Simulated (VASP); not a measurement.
# Co (Fd-3m) in VASP: further runs

Runs on Co. Level: PBE. Tasks: single point, relaxation of cell and atoms.

Program: VASP 6.6.1. These are calculated values, not measurements. Logs are shortened: lines on timing, memory, paths and dates and some standing lists are left out, and cuts for length are marked.

## (1) The cell of the first run

Symmetry: Fd-3m, No. 227, cubic system. The conventional cell has a = 4.918 Å, b = 4.918 Å, c = 4.918 Å, α = 90.00°, β = 90.00°, γ = 90.00°. Co (site symmetry -43m) has 4 Co at 2.13 Å within 2.8 Å.

## (2) Single point, PBE

Input file INCAR:

```
PREC = Accurate
ENCUT = 520
EDIFF = 1E-7
ISMEAR = 0
SIGMA = 0.1
LREAL = F
LASPH = T
NELM = 100
ALGO = Normal
ISIF = 2
LWAVE = F
LCHARG = F
GGA = PE
NBANDS = 16
```

Input file KPOINTS:

```
regular mesh
0
Gamma
  20 20 20
```

Input file POSCAR:

```
Co
1.0
    0.0000000000      2.4591855700      2.4591855700
    2.4591855700      0.0000000000      2.4591855700
    2.4591855700      2.4591855700      0.0000000000
Co
2
Direct
    0.0000000000      0.0000000000      0.0000000000
    0.2500000000      0.2500000000      0.2500000000
```

Potentials or basis: VASP PAW PBE potentials, release 64 (Co).

Run with:

```console
$ cat potpaw_PBE.64/Co/POTCAR > POTCAR
$ mpirun -np 1 vasp_std > vasp.out
```

OUTCAR:

```text
PREC = Accurate
   ENCUT = 520
   EDIFF = 1E-7
   ISMEAR = 0
   LREAL = F
   LASPH = T
   NELM = 100
   ISIF = 2
   GGA = PE

 ion  position               nearest neighbor table
   1  0.000  0.000  0.000-   2 2.13   2 2.13   2 2.13   2 2.13
   2  0.250  0.250  0.250-   1 2.13   1 2.13   1 2.13   1 2.13

  LATTYP: Found a face centered cubic cell.
 ALAT       =     4.9183711400

  Lattice vectors:

 A1 = (   0.0000000000,   2.4591855700,   2.4591855700)
 A2 = (   2.4591855700,   0.0000000000,   2.4591855700)
 A3 = (   2.4591855700,   2.4591855700,   0.0000000000)

Analysis of symmetry for initial positions (statically):
=====================================================================
 Subroutine PRICEL returns:
 Original cell was already a primitive cell.

 Routine SETGRP: Setting up the symmetry group for a
 face centered cubic supercell.

 Subroutine GETGRP returns: Found 48 space group operations
 (whereof 24 operations were pure point group operations)
 out of a pool of 48 trial point group operations.

The static configuration has the point symmetry T_d .
 The point group associated with its full space group is O_h .

Analysis of symmetry for dynamics (positions and initial velocities):
=====================================================================
 Subroutine PRICEL returns:
 Original cell was already a primitive cell.

 Routine SETGRP: Setting up the symmetry group for a
 face centered cubic supercell.

 Subroutine GETGRP returns: Found 48 space group operations
 (whereof 24 operations were pure point group operations)
 out of a pool of 48 trial point group operations.

The dynamic configuration has the point symmetry T_d .
 The point group associated with its full space group is O_h .

 Subroutine INISYM returns: Found 48 space group operations
 (whereof 24 operations are pure point group operations),
 and found     1 'primitive' translations

----------------------------------------------------------------------------------------

                                     Primitive cell

  volume of cell :      29.7443

  direct lattice vectors                    reciprocal lattice vectors
     0.000000000  2.459185570  2.459185570    -0.203319345  0.203319345  0.203319345
     2.459185570  0.000000000  2.459185570     0.203319345 -0.203319345  0.203319345
     2.459185570  2.459185570  0.000000000     0.203319345  0.203319345 -0.203319345

  length of vectors
     3.477813585  3.477813585  3.477813585     0.352159436  0.352159436  0.352159436

  position of ions in fractional coordinates (direct lattice)
     0.000000000  0.000000000  0.000000000
     0.250000000  0.250000000  0.250000000

  ion indices of the primitive-cell ions
   primitive index   ion index
                 1           1
                 2           2

----------------------------------------------------------------------------------------

 KPOINTS: regular mesh

Automatic generation of k-mesh.
 Grid dimensions read from file:
 generate k-points for:   20   20   20

 Generating k-lattice:

  Cartesian coordinates                     Fractional coordinates (reciprocal lattice)
    -0.010165967  0.010165967  0.010165967     0.050000000  0.000000000  0.000000000
     0.010165967 -0.010165967  0.010165967     0.000000000  0.050000000  0.000000000
     0.010165967  0.010165967 -0.010165967     0.000000000  0.000000000  0.050000000

  Length of vectors
     0.017607972  0.017607972  0.017607972

  Shift w.r.t. Gamma in fractional coordinates (k-lattice)
     0.000000000  0.000000000  0.000000000

 Subroutine IBZKPT returns following result:
 ===========================================

 Found    256 irreducible k-points:

 Following reciprocal coordinates:
            Coordinates               Weight
  0.000000  0.000000  0.000000      1.000000
  0.050000  0.000000  0.000000      8.000000
  0.100000  0.000000  0.000000      8.000000
  0.150000  0.000000  0.000000      8.000000
  0.200000  0.000000  0.000000      8.000000
  0.250000  0.000000  0.000000      8.000000
[... 16 lines left out ...]
 -0.400000  0.050000  0.000000     24.000000
 -0.350000  0.050000  0.000000     24.000000
 [... further k-points ...]
   k-points           NKPTS =    256   k-points in BZ     NKDIM =    256   number of bands    NBANDS=     16
   number of dos      NEDOS =    301   number of ions     NIONS =      2
   total plane-waves  NPLWV =  21952
   dimension x,y,z NGX =    28 NGY =   28 NGZ =   28
   dimension x,y,z NGXF=    56 NGYF=   56 NGZF=   56
   ions per type =               2
   NGX,Y,Z   is equivalent  to a cutoff of  13.38, 13.38, 13.38 a.u.
   NGXF,Y,Z  is equivalent  to a cutoff of  26.77, 26.77, 26.77 a.u.
 SYSTEM =  unknown system
   PREC   = accura    normal or accurate (medium, high low for compatibility)
   ISTART =      0    job   : 0-new  1-cont  2-samecut
   ICHARG =      2    charge: 1-file 2-atom 10-const
   ISPIN  =      1    spin polarized calculation?
   LNONCOLLINEAR =      F non collinear calculations
   LSORBIT =      F    spin-orbit coupling
   LASPH  =      T    aspherical Exc in radial PAW
   ENCUT  =  520.0 eV  38.22 Ry    6.18 a.u.   6.47  6.47  6.47*2*pi/ulx,y,z
   NELM   =    100;   NELMIN=  2; NELMDL= -5     # of ELM steps
   EDIFF  = 0.1E-06   stopping-criterion for ELM
   LREAL  =      F    real-space projection
   EDIFFG = 0.1E-05   stopping-criterion for IOM
   NSW    =      0    number of steps for IOM
   IBRION =     -1    ionic relax: 0-MD 1-quasi-New 2-CG
   NFREE  =      0    steps in history (QN), initial steepest desc. (CG)
   ISIF   =      2    stress and relaxation
   ISYM   =      2    0-nonsym 1-usesym 2-fastsym
   POTIM  = 0.5000    time-step for ionic-motion
   TEBEG  =    0.0;   TEEND  =   0.0 temperature during run
   PSTRESS=    0.0 pullay stress
   NELECT =      18.0000    total number of electrons
   NUPDOWN=      -1.0000    fix difference up-down
   EMIN   =  10.00;   EMAX   =-10.00  energy-range for DOS
   EFERMI =   0.00;   METHOD = LEGACY
   ISMEAR =     0;   SIGMA  =   0.10  broadening in eV -4-tet -1-fermi 0-gaus
   EFERMI_NEDOS =   21; number of points for ismear=-14 and -15
   IALGO  =     38    algorithm
   IMIX   =      4    mixing-type and parameters
     AMIX     =   0.40;   BMIX     =  1.00
     AMIX_MAG =   1.60;   BMIX_MAG =  1.00
  volume/ion in A,a.u.               =      14.87       100.36
  Fermi-wavevector in a.u.,A,eV,Ry     =   1.384728  2.616756 26.088772  1.917471
  Thomas-Fermi vector in A             =   2.509205
   LORBIT       =      0    0 simple, 1 ext, 2 COOP (PROOUT), +10 PAW based schemes
   GGA     = PE    functional components
   LHFCALC =     F    Hartree Fock is set to
   AEXX    =    0.0000 exact exchange contribution
   IVDW    =     0    specifies the selected vdW correction
   LEPSILON=     F    determine dielectric tensor
   LRPA    =     F    only Hartree local field effects (RPA)
 non-spin polarized calculation
 Gauss-broadening in eV      SIGMA  =   0.10
  energy-cutoff  :      520.00
  volume of cell :       29.74
 maximum number of plane-waves:       825
 NGX is ok and might be reduce to    28
   NGX = 13   NGY = 13   NGZ = 13

 number of electron      17.9999992 magnetization

 Free energy of the ion-electron system (eV)
  ---------------------------------------------------
  ext. energy  EPLUGINS =         0.00000000
  ---------------------------------------------------
  free energy    TOTEN  =       -11.40233305 eV

  energy without entropy =      -11.37915217  energy(sigma->0) =      -11.39074261

 E-fermi :   6.3331     XC(G=0): -11.3518

 val. band max:        6.3326478106   @ k =  -0.4500   0.3500   0.1500
 cond. band min:       6.3338814549   @ k =  -0.3000   0.3000   0.1000
 fundamental gap:      0.0012336444
 Fermi energy:         6.3330545644

 k-point     1 :       0.0000    0.0000    0.0000
  band No.  band energies     occupation
      1      -0.5496      2.00000
      2       3.3086      2.00000
      3       3.3086      2.00000
      4       3.4655      2.00000
      5       3.4655      2.00000
      6       3.4655      2.00000
[... 8 lines left out ...]
     15      19.9116      0.00000
     16      19.9116      0.00000

 k-point     2 :       0.0500    0.0000    0.0000
  band No.  band energies     occupation
      1      -0.5000      2.00000
      2       3.2665      2.00000
      3       3.2665      2.00000
      4       3.4679      2.00000
      5       3.5196      2.00000
      6       3.5196      2.00000
[... 8 lines left out ...]
     15      20.4729      0.00000
     16      20.4731      0.00000

 k-point     3 :       0.1000    0.0000    0.0000
  band No.  band energies     occupation
      1      -0.3524      2.00000
      2       3.2034      2.00000
      3       3.2034      2.00000
      4       3.4761      2.00000
      5       3.6156      2.00000
      6       3.6156      2.00000
[... 8 lines left out ...]
     15      20.6249      0.00000
     16      21.1888      0.00000

 k-point     4 :       0.1500    0.0000    0.0000
  band No.  band energies     occupation
      1      -0.1100      2.00000
      2       3.1552      2.00000
      3       3.1552      2.00000
      4       3.4926      2.00000
      5       3.7087      2.00000
      6       3.7087      2.00000
[... 8 lines left out ...]
     15      20.3258      0.00000
     16      21.8205      0.00000
[... 324 lines left out ...]
 k-point    22 :      -0.4500    0.0500    0.0000
  band No.  band energies     occupation
      1       2.6024      2.00000
      2       3.2735      2.00000
      3       3.3062      2.00000
      4       3.4447      2.00000
      5       3.5812      2.00000
      6       3.6295      2.00000
[... 8 lines left out ...]
     15      18.5537      0.00000
     16      20.1686      0.00000

 k-point    23 :      -0.4000    0.0500    0.0000
  band No.  band energies     occupation
      1       2.2542      2.00000
      2       3.2142      2.00000
      3       3.3315      2.00000
      4       3.4947      2.00000
      5       3.6233      2.00000
      6       3.7286      2.00000
[... 8 lines left out ...]
     15      18.6933      0.00000
     16      20.1391      0.00000

 k-point    24 :      -0.3500    0.0500    0.0000
  band No.  band energies     occupation
      1       1.7937      2.00000
      2       3.1383      2.00000
      3       3.2939      2.00000
      4       3.5708      2.00000
      5       3.6830      2.00000
      6       3.8154      2.00000
[... 8 lines left out ...]
     15      18.9031      0.00000
     16      20.2123      0.00000

 [... further k-points ...]

------------------------ aborting loop because EDIFF is reached ----------------------------------------

  FORCE on cell =-STRESS in cart. coord.  units (eV):
  Direction    XX          YY          ZZ          XY          YZ          ZX
  --------------------------------------------------------------------------------------
  -------------------------------------------------------------------------------------
  Total       -0.1857975     -0.1857975     -0.1857975      0.0000000      0.0000000      0.0000000
  in kB      -10.0079848    -10.0079848    -10.0079848      0.0000000      0.0000000      0.0000000
  external PRESSURE =     -10.0079848 kB  Pullay stress =       0.0000000 kB

 VOLUME and BASIS-vectors are now :
 -----------------------------------------------------------------------------
  energy-cutoff  :      520.00
  volume of cell :       29.74
      direct lattice vectors                 reciprocal lattice vectors
     0.000000000  2.459185570  2.459185570    -0.203319345  0.203319345  0.203319345
     2.459185570  0.000000000  2.459185570     0.203319345 -0.203319345  0.203319345
     2.459185570  2.459185570  0.000000000     0.203319345  0.203319345 -0.203319345

 POSITION                                       TOTAL-FORCE (eV/Angst)
 -----------------------------------------------------------------------------------
      0.00000      0.00000      0.00000        -0.000000      0.000000      0.000000
      1.22959      1.22959      1.22959         0.000000     -0.000000     -0.000000
 -----------------------------------------------------------------------------------
    total drift:                                0.000000      0.000000      0.000000

  FREE ENERGIE OF THE ION-ELECTRON SYSTEM (eV)
  ---------------------------------------------------
  free  energy   TOTEN  =       -11.4023330489 eV

  energy  without entropy=      -11.3791521676  energy(sigma->0) =      -11.39074261
```

Wall time 2.1 min (1 thread of Intel Xeon 6975P-C (Granite Rapids), shared host); peak memory 0.23 GiB.

What came out:

```yaml
Free_energy: -11.4023 eV
Pressure: -1.0 GPa
Band_gap_on_the_k_mesh: zero (band 9 reaches 6.78 eV, above the bottom of band 10 at 5.95 eV)
```

Levels at points of the mesh, in eV from the Fermi level:
```
           k point  band 7  band 8  band 9  band 10  band 11  band 12
(0.00, 0.00, 0.00)   -1.06   -1.06   -1.06     0.27     0.27    13.29
(0.50, 0.00, 0.00)   -1.49   -0.60   -0.60     0.07     0.07     1.46
(0.50, 0.50, 0.00)   -1.34   -1.34    0.24     0.24     1.85     1.85
```

Caveat: the run has no spin polarisation.

(Part 1 of 2 ends here.)
